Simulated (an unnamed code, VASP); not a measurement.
## AlGaN2 in VASP and in the unnamed code

```
CELL_PARAMETERS angstrom
3.04665 0.00000 0.00000
0.00000 3.04665 0.00000
0.00000 0.00000 4.49020
ATOMIC_POSITIONS crystal
Al 0.50000 0.50000 0.50000
Ga 0.00000 0.00000 0.00000
N 0.50000 0.00000 0.73826
N 0.00000 0.50000 0.26174
```

Change from the starting cell: strain -0.030 along x and y, +0.015 along z, atoms carried along.

Alike in both runs: task single point; functional LDA; k mesh 8 × 8 × 6; occupations gaussian, width 0.05 eV; no spin polarisation.

|  | VASP | unnamed code |
| --- | --- | --- |
| version | VASP 6.6.1 | unnamed code |
| potentials or method | VASP PAW LDA potentials, release 64 (Al, Ga_d, N_h) | scalar-relativistic, plane waves, PAW |
| plane-wave cutoff (eV) | 1330 | 420 |
| valence electrons in the cell | 26 | 26 |

|  | VASP | unnamed code | unnamed code less VASP |
| --- | --- | --- | --- |
| gap on the k mesh at the Fermi level (eV) | 3.09 | 3.11 | +0.016 |
| least direct gap on the mesh (eV) | 3.14 | 3.12 | -0.014 |
| pressure (GPa) | 5.2 | 4.4 | -0.86 |
| traceless stress, the component that is largest in VASP (GPa) | -4.61 | -4.66 | -0.052 |
| rms of the force components (eV/Å) | 0.109 | 0.120 | +0.0113 |

LDA's correlation is that of Perdew and Zunger in VASP and of Perdew and Wang (1992) in the unnamed code. Atom by atom the forces differ by 0.011 eV/Å (rms over components).

Time and hardware:

|  | VASP | unnamed code |
| --- | --- | --- |
| wall time | not given | 6.1 s |
| run on | 1 core | 1 thread |
| processor | Intel Xeon Platinum 8375C (Ice Lake) | AMD EPYC (Zen 3) |
| launch command | `mpirun -np 1 vasp_std > vasp.out` | `dft run input.yaml --threads 1 --pin off --max-ram 2560MiB --backend cpu --events-out ev --progress --plain --runs-dir out` |

Each run was timed once on a host shared with other jobs, which can slow it. A time includes anything else that the run computed. The unnamed code was a development build. These times show the scale of the cost.
